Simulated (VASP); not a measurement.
## Pd: single point with r2SCAN

Crystal: Pd.

```
Pd
1.0
     0.00000    1.95262    1.95262
     1.95262    0.00000    1.95262
     1.95262    1.95262    0.00000
Pd
1
Direct
  0.00000 0.00000 0.00000
```

```
Program                : VASP 6.6.1
Task                   : single point
Functional             : r2SCAN
Potentials or basis    : VASP PAW PBE potentials, release 64 (Pd)
Cutoff                 : 550 eV
k mesh                 : 10 × 10 × 10
Occupations            : methfessel-paxton, width 0.1 eV
Spin                   : no spin polarisation
Dipole correction      : no
Further INCAR settings : ALGO = Normal; EDIFF = 1e-06; NBANDS = 11
```

```json
{
 "Pressure": "0.6 GPa",
 "Band gap on the k mesh": "zero (bands 5 and 6 overlap by 1.64 eV)"
}
```

Levels at points of the mesh, in eV from the Fermi level:
```tsv
k point	band 2	band 3	band 4	band 5	band 6	band 7	band 8	band 9
(0.00, 0.00, 0.00)	-2.87	-2.87	-2.87	-1.28	-1.28	18.03	22.50	22.96
(0.50, 0.00, 0.00)	-2.94	-2.94	-0.03	-0.03	1.31	7.64	17.42	22.04
(0.50, 0.50, 0.00)	-5.18	-0.09	0.31	0.31	3.66	11.22	13.88	13.88
```

Wall time 38 s on 1 thread of Intel(R) Xeon(R) Processor (Emerald Rapids), on a shared host, peak memory 0.14 GiB.

Caveat: the PAW data sets were made with another functional, which shifts forces and pressure a little.
